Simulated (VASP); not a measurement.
# CrSeS in VASP: notebook

Runs on CrSeS. Level: PBE. Tasks: single point.

Everything below comes from runs of VASP 6.6.1. Logs are shortened: lines on timing, memory, paths and dates and some standing lists are left out, and cuts for length are marked.

### 1 The cell of the first run

The cell holds a slab with vacuum, 3 atoms: a = 3.155 Å, b = 3.155 Å, c = 29.810 Å, α = 90.00°, β = 90.00°, γ = 120.00°.

### 2 Single point, PBE

Contents of INCAR:

```
ALGO = Normal
DIPOL = 0.5 0.5 0.302
EDIFF = 1E-6
ENCUT = 400
GGA = PE
GGA_COMPAT = F
IDIPOL = 3
ISIF = 2
ISMEAR = -1
LASPH = T
LCHARG = F
LDIPOL = T
LREAL = F
LWAVE = F
NBANDS = 19
NELM = 120
NELMDL = -8
PREC = Accurate
SIGMA = 0.02
```

Contents of KPOINTS:

```
k-points
0
Gamma
  2 2 1
```

Contents of POSCAR:

```
CrSeS
1.0
    3.1546729291      0.0000000000      0.0000000000
   -1.5773364646      2.7320268972      0.0000000000
    0.0000000000      0.0000000000     29.8097977360
Cr S Se
1 1 1
Direct
    0.0000000000      0.0000000000      0.3046117830
    0.3333333333      0.6666666667      0.3508380494
    0.6666666667      0.3333333333      0.2502926433
```

Potentials or basis: VASP PAW PBE potentials, release 64 (Cr_pv, S, Se).

The run is started by

```console
$ cat potpaw_PBE.64/Cr_pv/POTCAR potpaw_PBE.64/S/POTCAR potpaw_PBE.64/Se/POTCAR > POTCAR
$ mpirun -np 1 vasp_std > vasp.out
```

OUTCAR:

```text
EDIFF = 1E-6
   ENCUT = 400
   GGA = PE
   ISIF = 2
   ISMEAR = -1
   LASPH = T
   LREAL = F
   NELM = 120
   NELMDL = -8
   PREC = Accurate

 ion  position               nearest neighbor table
   1  0.000  0.000  0.305-   2 2.28   2 2.28   2 2.28   3 2.44   3 2.44   3 2.44
   2  0.333  0.667  0.351-   1 2.28   1 2.28   1 2.28
   3  0.667  0.333  0.250-   1 2.44   1 2.44   1 2.44

  LATTYP: Found a hexagonal cell.
 ALAT       =     3.1546729291
 C/A-ratio  =     9.4494099407

  Lattice vectors:

 A1 = (   3.1546729291,   0.0000000000,   0.0000000000)
 A2 = (  -1.5773364646,   2.7320268972,   0.0000000000)
 A3 = (   0.0000000000,   0.0000000000,  29.8097977360)

Analysis of symmetry for initial positions (statically):
=====================================================================
 Subroutine PRICEL returns:
 Original cell was already a primitive cell.

 Routine SETGRP: Setting up the symmetry group for a
 hexagonal supercell.

 Subroutine GETGRP returns: Found  6 space group operations
 (whereof  6 operations were pure point group operations)
 out of a pool of 24 trial point group operations.

The static configuration has the point symmetry C_3v.

Analysis of symmetry for dynamics (positions and initial velocities):
=====================================================================
 Subroutine PRICEL returns:
 Original cell was already a primitive cell.

 Routine SETGRP: Setting up the symmetry group for a
 hexagonal supercell.

 Subroutine GETGRP returns: Found  6 space group operations
 (whereof  6 operations were pure point group operations)
 out of a pool of 24 trial point group operations.

The dynamic configuration has the point symmetry C_3v.

 Subroutine INISYM returns: Found  6 space group operations
 (whereof  6 operations are pure point group operations),
 and found     1 'primitive' translations

----------------------------------------------------------------------------------------

                                     Primitive cell

  volume of cell :     256.9203

  direct lattice vectors                    reciprocal lattice vectors
     3.154672929  0.000000000  0.000000000     0.316990072  0.183014304  0.000000000
    -1.577336465  2.732026897  0.000000000     0.000000000  0.366028607  0.000000000
     0.000000000  0.000000000 29.809797736     0.000000000  0.000000000  0.033546018

  length of vectors
     3.154672929  3.154672929 29.809797736     0.366028607  0.366028607  0.033546018

  position of ions in fractional coordinates (direct lattice)
     0.000000000  0.000000000  0.304611783
     0.333333333  0.666666667  0.350838049
     0.666666667  0.333333333  0.250292643

  ion indices of the primitive-cell ions
   primitive index   ion index
                 1           1
                 2           2
                 3           3

----------------------------------------------------------------------------------------

 KPOINTS: k-points

Automatic generation of k-mesh.
 Grid dimensions read from file:
 generate k-points for:    2    2    1

 Generating k-lattice:

  Cartesian coordinates                     Fractional coordinates (reciprocal lattice)
     0.158495036  0.091507152  0.000000000     0.500000000  0.000000000  0.000000000
     0.000000000  0.183014304  0.000000000     0.000000000  0.500000000  0.000000000
     0.000000000  0.000000000  0.033546018     0.000000000  0.000000000  1.000000000

  Length of vectors
     0.183014304  0.183014304  0.033546018

  Shift w.r.t. Gamma in fractional coordinates (k-lattice)
     0.000000000  0.000000000  0.000000000

 Subroutine IBZKPT returns following result:
 ===========================================

 Found      2 irreducible k-points:

 Following reciprocal coordinates:
            Coordinates               Weight
  0.000000  0.000000  0.000000      1.000000
  0.500000  0.000000  0.000000      3.000000
   k-points           NKPTS =      2   k-points in BZ     NKDIM =      2   number of bands    NBANDS=     19
   number of dos      NEDOS =    301   number of ions     NIONS =      3
   total plane-waves  NPLWV = 112896
   dimension x,y,z NGX =    24 NGY =   24 NGZ =  196
   dimension x,y,z NGXF=    48 NGYF=   48 NGZF=  392
   ions per type =               1   1   1
   NGX,Y,Z   is equivalent  to a cutoff of  12.65, 12.65, 10.93 a.u.
   NGXF,Y,Z  is equivalent  to a cutoff of  25.30, 25.30, 21.86 a.u.
 SYSTEM =  unknown system
   PREC   = accura    normal or accurate (medium, high low for compatibility)
   ISTART =      0    job   : 0-new  1-cont  2-samecut
   ICHARG =      2    charge: 1-file 2-atom 10-const
   ISPIN  =      1    spin polarized calculation?
   LNONCOLLINEAR =      F non collinear calculations
   LSORBIT =      F    spin-orbit coupling
   LASPH  =      T    aspherical Exc in radial PAW
   ENCUT  =  400.0 eV  29.40 Ry    5.42 a.u.   5.14  5.14 48.61*2*pi/ulx,y,z
   NELM   =    120;   NELMIN=  2; NELMDL= -8     # of ELM steps
   EDIFF  = 0.1E-05   stopping-criterion for ELM
   LREAL  =      F    real-space projection
   EDIFFG = 0.1E-04   stopping-criterion for IOM
   NSW    =      0    number of steps for IOM
   IBRION =     -1    ionic relax: 0-MD 1-quasi-New 2-CG
   NFREE  =      0    steps in history (QN), initial steepest desc. (CG)
   ISIF   =      2    stress and relaxation
   ISYM   =      2    0-nonsym 1-usesym 2-fastsym
   POTIM  = 0.5000    time-step for ionic-motion
   TEBEG  =    0.0;   TEEND  =   0.0 temperature during run
   PSTRESS=    0.0 pullay stress
   NELECT =      24.0000    total number of electrons
   NUPDOWN=      -1.0000    fix difference up-down
   EMIN   =  10.00;   EMAX   =-10.00  energy-range for DOS
   EFERMI =   0.00;   METHOD = LEGACY
   ISMEAR =    -1;   SIGMA  =   0.02  broadening in eV -4-tet -1-fermi 0-gaus
   EFERMI_NEDOS =   21; number of points for ismear=-14 and -15
   IALGO  =     38    algorithm
   IMIX   =      4    mixing-type and parameters
     AMIX     =   0.40;   BMIX     =  1.00
     AMIX_MAG =   1.60;   BMIX_MAG =  1.00
  volume/ion in A,a.u.               =      85.64       577.93
  Fermi-wavevector in a.u.,A,eV,Ry     =   0.742812  1.403712  7.507290  0.551770
  Thomas-Fermi vector in A             =   1.837780
   LORBIT       =      0    0 simple, 1 ext, 2 COOP (PROOUT), +10 PAW based schemes
   GGA     = PE    functional components
   LHFCALC =     F    Hartree Fock is set to
   AEXX    =    0.0000 exact exchange contribution
   IVDW    =     0    specifies the selected vdW correction
   LEPSILON=     F    determine dielectric tensor
   LRPA    =     F    only Hartree local field effects (RPA)
 non-spin polarized calculation
  energy-cutoff  :      400.00
  volume of cell :      256.92
 maximum number of plane-waves:      4682
 NGX is ok and might be reduce to    24
   NGX = 11   NGY = 11   NGZ = 97

 number of electron      23.9999984 magnetization

 dipolmoment           0.000000      0.000000      0.066518 electrons x Angstroem

 Free energy of the ion-electron system (eV)
  ---------------------------------------------------
  ext. energy  EPLUGINS =         0.00000000
  ---------------------------------------------------
  free energy    TOTEN  =       -17.79579478 eV

  energy without entropy =      -17.79578147  energy(sigma->0) =      -17.79578813

 E-fermi :  -2.7135     XC(G=0):  -2.5926

 val. band max:       -2.9082392659   @ k =   0.0000   0.0000   0.0000
 cond. band min:      -2.4967346490   @ k =   0.5000   0.0000   0.0000
 fundamental gap:      0.4115046169
 Fermi energy:        -2.7134735062

 k-point     1 :       0.0000    0.0000    0.0000
  band No.  band energies     occupation
      1     -46.1599      2.00000
      2     -46.1599      2.00000
      3     -45.7013      2.00000
      4     -18.2461      2.00000
      5     -16.6978      2.00000
      6      -8.7458      2.00000
[... 11 lines left out ...]
     18       1.9080      0.00000
     19       2.4893      0.00000

 k-point     2 :       0.5000    0.0000    0.0000
  band No.  band energies     occupation
      1     -46.2532      2.00000
      2     -46.1823      2.00000
      3     -45.6834      2.00000
      4     -16.0217      2.00000
      5     -15.3474      2.00000
      6      -9.6435      2.00000
[... 11 lines left out ...]
     18       2.9625      0.00000
     19       4.2802      0.00000

------------------------ aborting loop because EDIFF is reached ----------------------------------------

 vacuum level on the upper side and lower side of the slab       (xc-potential included)         0.676        -0.692

  FORCE on cell =-STRESS in cart. coord.  units (eV):
  Direction    XX          YY          ZZ          XY          YZ          ZX
  --------------------------------------------------------------------------------------
  -------------------------------------------------------------------------------------
  Total       -0.7937238     -0.7937238      1.7102236      0.0000000      0.0000000     -0.0000000
  in kB       -4.9497317     -4.9497317     10.6651052      0.0000000      0.0000000     -0.0000000
  external PRESSURE =       0.2552140 kB  Pullay stress =       0.0000000 kB

 VOLUME and BASIS-vectors are now :
 -----------------------------------------------------------------------------
  energy-cutoff  :      400.00
  volume of cell :      256.92
      direct lattice vectors                 reciprocal lattice vectors
     3.154672929  0.000000000  0.000000000     0.316990072  0.183014304  0.000000000
    -1.577336465  2.732026897  0.000000000     0.000000000  0.366028607  0.000000000
     0.000000000  0.000000000 29.809797736     0.000000000  0.000000000  0.033546018

 POSITION                                       TOTAL-FORCE (eV/Angst)
 -----------------------------------------------------------------------------------
      0.00000      0.00000      9.08042         0.000000      0.000000     -0.790126
     -0.00000      1.82135     10.45841        -0.000000     -0.000000      1.040524
      1.57734      0.91068      7.46117         0.000000      0.000000     -0.250398
 -----------------------------------------------------------------------------------
    total drift:                                0.000000     -0.000000     -0.000908

  FREE ENERGIE OF THE ION-ELECTRON SYSTEM (eV)
  ---------------------------------------------------
  free  energy   TOTEN  =       -17.7957947843 eV

  energy  without entropy=      -17.7957814699  energy(sigma->0) =      -17.79578813

 vacuum level on the upper side and lower side of the slab         3.079         1.683
```

Wall time 16 s (1 thread of Intel Xeon 6975P-C (Granite Rapids), shared host); peak memory 0.31 GiB.

Results:

```
Free energy            : -17.7958 eV
Largest force          : 1.041 eV/Å
Band gap on the k mesh : 0.41 eV (least direct gap 0.84 eV)
```

Forces in eV/Å, atoms in the order of the input:
```
Cr   0.000  0.000 -0.790
S    0.000  0.000  1.041
Se   0.000  0.000 -0.250
```

Caveat: the k points lie up to 1.15 Å⁻¹ apart, too coarse for converged energies, forces and pressures. Spin polarisation is off, so any magnetic state and its effect on volume and gap are missing.

### 3 Single point, PBE

Contents of INCAR:

```
  PREC = Accurate
  ENCUT = 400
  EDIFF = 1E-6
  ISMEAR = -1
  SIGMA = 0.02
  LREAL = False
  LASPH = True
  NELM = 120
  ALGO = Normal
  ISIF = 2
  LWAVE = False
  LCHARG = False
  LDIPOL = True
  IDIPOL = 3
  DIPOL = 0.5 0.5 0.302
  GGA = PE
  NBANDS = 19
  GGA_COMPAT = False
  NELMDL = -8
```

Contents of KPOINTS:

```
regular mesh
0
Gamma
  3 3 1
```

POSCAR is that of step 2.

Potentials or basis: VASP PAW PBE potentials, release 64 (Cr_pv, S, Se).

The run is started by

```console
$ cat potpaw_PBE.64/Cr_pv/POTCAR potpaw_PBE.64/S/POTCAR potpaw_PBE.64/Se/POTCAR > POTCAR
$ mpirun -np 1 vasp_std > vasp.out
```

Run time: 20 s. Hardware: 1 thread of Intel Xeon 6975P-C (Granite Rapids), shared host; peak memory 0.31 GiB.

It converged, with:

```
Free energy            : -18.4248 eV
Largest force          : 0.551 eV/Å
Band gap on the k mesh : 0.02 eV
```

Forces on the atoms (eV/Å):
```
Cr   0.000  0.000 -0.304
S    0.000  0.000  0.551
Se   0.000  0.000 -0.247
```

Levels at points of the mesh, in eV from the valence-band top:
```csv
k point,band 9,band 10,band 11,band 12,band 13,band 14,band 15,band 16
"(0.00, 0.00, 0.00)",-3.03,-0.95,-0.95,-0.63,0.48,0.48,2.87,2.87
```

Caveat: the k points lie up to 0.77 Å⁻¹ apart. Spin polarisation is off, so any magnetic state and its effect on volume and gap are missing.

### 4 Single point, PBE

Contents of INCAR:

```
SYSTEM = CrSeS
PREC = Accurate
ENCUT = 400
EDIFF = 1E-6
ISMEAR = -1
SIGMA = 0.02
LREAL = .False.
LASPH = .True.
NELM = 120
ALGO = Normal
ISIF = 2
LWAVE = .False.
LCHARG = .False.
LDIPOL = .True.
IDIPOL = 3
DIPOL = 0.5 0.5 0.302
GGA = PE
NBANDS = 19
GGA_COMPAT = .False.
NELMDL = -8
```

Contents of KPOINTS:

```
regular mesh
0
Gamma
  6 6 1
  0 0 0
```

POSCAR is that of step 3.

The run is started by

```console
$ cat potpaw_PBE.64/Cr_pv/POTCAR potpaw_PBE.64/S/POTCAR potpaw_PBE.64/Se/POTCAR > POTCAR
$ mpirun -np 1 vasp_std > vasp.out
```

Wall time 34 s (1 thread of Intel Xeon 6975P-C (Granite Rapids), shared host); peak memory 0.32 GiB.

The run converged. Its results:

| Quantity | Value |
| --- | --- |
| Free energy | -18.4000 eV |
| Largest force | 0.292 eV/Å |
| Band gap on the k mesh | zero (filled and empty bands overlap) |

Forces in eV/Å, atoms in the order of the input:
```
Cr   0.000  0.000  0.073
S    0.000  0.000  0.219
Se   0.000  0.000 -0.292
```

Levels at points of the mesh, in eV from the Fermi level:
| k point | band 10 | band 11 | band 12 | band 13 | band 14 | band 15 |
| --- | --- | --- | --- | --- | --- | --- |
| (0.00, 0.00, 0.00) | -0.93 | -0.93 | -0.60 | 0.69 | 0.69 | 3.00 |
| (0.50, 0.00, 0.00) | -2.96 | -1.44 | -1.38 | 0.01 | 0.51 | 2.54 |

Caveat: the k points lie up to 0.38 Å⁻¹ apart; the run has no spin polarisation.

### 5 Single point, PBE

Contents of INCAR:

```
SYSTEM = CrSeS
  ALGO = Normal
  DIPOL = 0.5 0.5 0.302
  EDIFF = 1E-6
  ENCUT = 400
  GGA = PE
  GGA_COMPAT = .False.
  IDIPOL = 3
  ISIF = 2
  ISMEAR = 0
  LASPH = .True.
  LCHARG = .False.
  LDIPOL = .True.
  LREAL = .False.
  LWAVE = .False.
  NBANDS = 19
  NELM = 120
  NELMDL = -8
  PREC = Accurate
  SIGMA = 0.01
```

Contents of KPOINTS:

```
k-points
0
Gamma
  6 6 1
  0 0 0
```

POSCAR is that of step 4.

The run is started by

```console
$ cat potpaw_PBE.64/Cr_pv/POTCAR potpaw_PBE.64/S/POTCAR potpaw_PBE.64/Se/POTCAR > POTCAR
$ mpirun -np 1 vasp_std > vasp.out
```

Run time: 33 s. Hardware: 1 thread of Intel Xeon 6975P-C (Granite Rapids), shared host; peak memory 0.32 GiB.

Results (log left out):

* Free energy: -18.3964 eV
* Largest force: 0.255 eV/Å
* Band gap on the k mesh: zero (filled and empty bands overlap)

Forces in eV/Å, atoms in the order of the input:
```
Cr   0.000  0.000  0.054
S    0.000  0.000  0.201
Se   0.000  0.000 -0.255
```

Levels at points of the mesh, in eV from the Fermi level:
| k point | band 8 | band 9 | band 10 | band 11 | band 12 | band 13 | band 14 | band 15 | band 16 | band 17 |
| --- | --- | --- | --- | --- | --- | --- | --- | --- | --- | --- |
| (0.00, 0.00, 0.00) | -3.17 | -2.86 | -0.95 | -0.95 | -0.62 | 0.66 | 0.66 | 2.98 | 2.98 | 3.87 |
| (0.50, 0.00, 0.00) | -3.98 | -3.38 | -2.98 | -1.46 | -1.40 | 0.00 | 0.49 | 2.52 | 2.56 | 5.34 |

Caveat: the k points lie up to 0.38 Å⁻¹ apart; the run has no spin polarisation.

### 6 Overview

```tsv
k mesh	smearing	gap on the mesh (eV)	largest force (eV/Å)
2 × 2 × 1	fermi-dirac 0.02 eV	0.41	1.04
3 × 3 × 1	fermi-dirac 0.02 eV	0.02	0.55
6 × 6 × 1	fermi-dirac 0.02 eV	none	0.29
6 × 6 × 1	gaussian 0.01 eV	none	0.26
```

Alike in all rows: task single point; level PBE; potentials or basis VASP PAW PBE potentials, release 64 (Cr_pv, S, Se); no spin polarisation; cell as given; cutoff (eV) 400.

Caveats: all runs use coarse meshes; the run has no spin polarisation (at least some runs).

Total energies depend on the potentials used, so only differences within one code and one set of settings carry meaning.

The gap in the log of VASP goes by the Fermi energy; the results here count the filled bands.